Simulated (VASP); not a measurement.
Here is a VASP 6.6.1 calculation.

INCAR

```
ALGO = Normal
EDIFF = 1E-6
ENCUT = 520
GGA = PE
ISIF = 2
ISMEAR = -1
LASPH = True
LCHARG = True
LELF = True
LREAL = False
LVHAR = True
LWAVE = False
NBANDS = 15
NELM = 100
PREC = Accurate
SIGMA = 0.05
```

KPOINTS

```
k-points
0
Gamma
  15 15 15
```

The input POSCAR:

```
TiC
1.0
    0.0000000000      2.4004076623      2.2932035521
    2.4004076623      0.0000000000      2.2932035521
    2.4004076623      2.4004076623      0.0000000000
Ti C
1 1
Direct
    0.0000000000      0.0000000000      0.0000000000
    0.2500000000      0.2500000000      0.2500000000
```

Potentials or basis: VASP PAW PBE potentials, release 64 (Ti_sv, C).

Launch:

```bash
$ cat potpaw_PBE.64/Ti_sv/POTCAR potpaw_PBE.64/C/POTCAR > POTCAR
$ mpirun -np 1 vasp_std > vasp.out
```

Problem. What does it give for the pressure?

Solution. -0.2 GPa.

Problem. What does it give for the band gap on the k mesh?

Solution. 0.46 eV (least direct gap 0.50 eV).

Stress tensor (GPa, compression positive):
```
-0.59  0.00  0.00
 0.00 -0.59  0.00
 0.00  0.00  0.68
```

 A k mesh can miss the band edges.

Timing: the PBE single point behind this (2 atoms in its input) took 1.8 min (wall time) on one MPI rank of Intel Xeon Platinum 8259CL (Skylake/Cascade Lake). The host was shared with other jobs.
